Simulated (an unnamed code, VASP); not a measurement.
# Two plane-wave programs on AlN

```
CELL_PARAMETERS angstrom
-1.63784 2.83682 0.00000
0.00000 0.00000 4.10063
4.91352 2.83682 0.00000
ATOMIC_POSITIONS crystal
Al 0.68791 0.75000 0.15360
Al 0.00000 0.75000 0.66667
Al 0.00000 0.25000 0.33333
Al 0.50000 0.25000 0.83333
N 0.50000 0.25000 0.16667
N 0.00000 0.25000 0.66667
N 0.00000 0.75000 0.33333
N 0.50000 0.75000 0.83333
```

Alike in both runs: task single point; functional LDA; k mesh 8 × 6 × 4; occupations gaussian, width 0.05 eV; no spin polarisation.

|  | VASP | unnamed code |
| --- | --- | --- |
| version | VASP 6.6.1 | unnamed code |
| potentials or method | VASP PAW LDA potentials, release 64 (Al, N), cutoff 520 eV | scalar-relativistic, plane waves, PAW |
| valence electrons in the cell | 32 | 32 |

```csv
,VASP,unnamed code,unnamed code less VASP
gap on the k mesh at the Fermi level (eV),2.91,2.91,+0.001
least direct gap on the mesh (eV),2.91,2.91,+0.001
pressure (GPa),17.0,16.1,-0.94
"traceless stress, the component that is largest in VASP (GPa)",30.13,29.46,-0.671
rms of the force components (eV/Å),5.359,5.279,-0.0800
```

LDA's correlation is that of Perdew and Zunger in VASP and of Perdew and Wang (1992) in the unnamed code. Atom by atom the forces differ by 0.081 eV/Å (rms over components).

How long it took:

|  | VASP | unnamed code |
| --- | --- | --- |
| wall time | not given | 11 s |
| run on | 1 core | 2 threads |
| processor | AMD EPYC 7R13 | Arm Neoverse N1 |
| launch command | `mpirun -np 1 vasp_std > vasp.out` | `dft run input.yaml --threads 2 --pin off --max-ram 4096MiB --backend cpu --events-out ev --progress --plain --runs-dir out` |

Each time is that of a single run on a host shared with other jobs, which can slow it. A time includes anything else that the run computed. The unnamed code was a development build.
